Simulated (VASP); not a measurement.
**NaSr2: relaxation of cell and atoms with PBE**

NaSr2:

```
CELL_PARAMETERS angstrom
4.28054 0.00000 0.00000
-2.14027 3.70706 0.00000
0.00000 0.00000 6.01771
ATOMIC_POSITIONS crystal
Na 0.66667 0.33333 0.93059
Sr 0.00000 0.00000 0.91549
Sr 0.00000 0.00000 0.45909
```

The cell was generated, and may not be a known phase.

```yaml
Program: VASP 6.6.1
Task: relaxation of cell and atoms
Functional: PBE
Potentials_or_basis: VASP PAW PBE potentials, release 64 (Na_pv, Sr_sv)
Cutoff: 500 eV
k_mesh: 5 × 5 × 3
Occupations: gaussian, width 0.2 eV
Spin: no spin polarisation
Dipole_correction: no
Further_INCAR_settings: ALGO = Normal; EDIFF = 1e-07; IBRION = 2; EDIFFG = -0.08; NSW = 36; ISIF = 3
```

The relaxed volume is 75.73 Å³/atom. The relaxed cell is a = 5.746 Å, b = 5.746 Å, c = 7.945 Å, α = 90.00°, β = 90.00°, γ = 120.00°, the space group after relaxing (to 0.1 Å) is P3m1 (No. 156) and the energy gained by relaxing is 879.2 meV/atom. The ionic steps are 10 and the pressure after relaxing is 0.0 GPa. The largest force after relaxing is 0.051 eV/Å. The band gap on the k mesh is zero (an odd number of electrons rules out a gap without spin polarisation).

Forces in eV/Å, atoms in the order of the input:
```
Na   0.000  0.000  0.051
Sr   0.000  0.000 -0.050
Sr   0.000  0.000 -0.001
```

Step by step:
```tsv
step	energy change (eV)	largest force (eV/Å)	pressure (GPa)	volume (Å³)
1	0.0000	1.7672	12.91	95.49
2	-1.9372	0.4527	3.54	135.44
3	-2.3712	0.1219	1.55	163.13
4	-2.5427	0.1409	-0.18	229.21
5	-2.5607	0.1309	0.11	212.33
6	-2.5607	0.1270	0.16	209.37
7	-2.6096	0.1365	0.13	213.37
8	-2.6304	0.1392	0.14	217.96
9	-2.6349	0.1024	0.07	221.57
10	-2.6376	0.0508	-0.03	227.18
```

Final structure:
```cif
data_structure
_symmetry_space_group_name_H-M 'P 1'
_symmetry_Int_Tables_number 1
_cell_length_a 5.7463
_cell_length_b 5.7463
_cell_length_c 7.9446
_cell_angle_alpha 90.000
_cell_angle_beta 90.000
_cell_angle_gamma 120.000
_cell_volume 227.18
loop_
_atom_site_label
_atom_site_type_symbol
_atom_site_fract_x
_atom_site_fract_y
_atom_site_fract_z
_atom_site_occupancy
Na1 Na 0.66667 0.33333 0.94080 1
Sr1 Sr 0.00000 0.00000 0.93277 1
Sr2 Sr 0.00000 0.00000 0.43162 1
```

Levels at points of the mesh, in eV from the Fermi level:
```csv
k point,band 10,band 11,band 12,band 13,band 14,band 15,band 16,band 17
"(0.00, 0.00, 0.00)",-19.40,-19.31,-2.87,-0.56,-0.01,0.52,1.07,1.07
```

Run time: 3.4 min on 1 thread of Intel Xeon 8481C, with other jobs on the host, peak memory 0.22 GiB.

Caveat: the volume moved by over 15 % at a fixed basis, so the end points are rough; the relaxation stopped at a loose force limit of 0.08 eV/Å, so its end isn't a converged minimum.
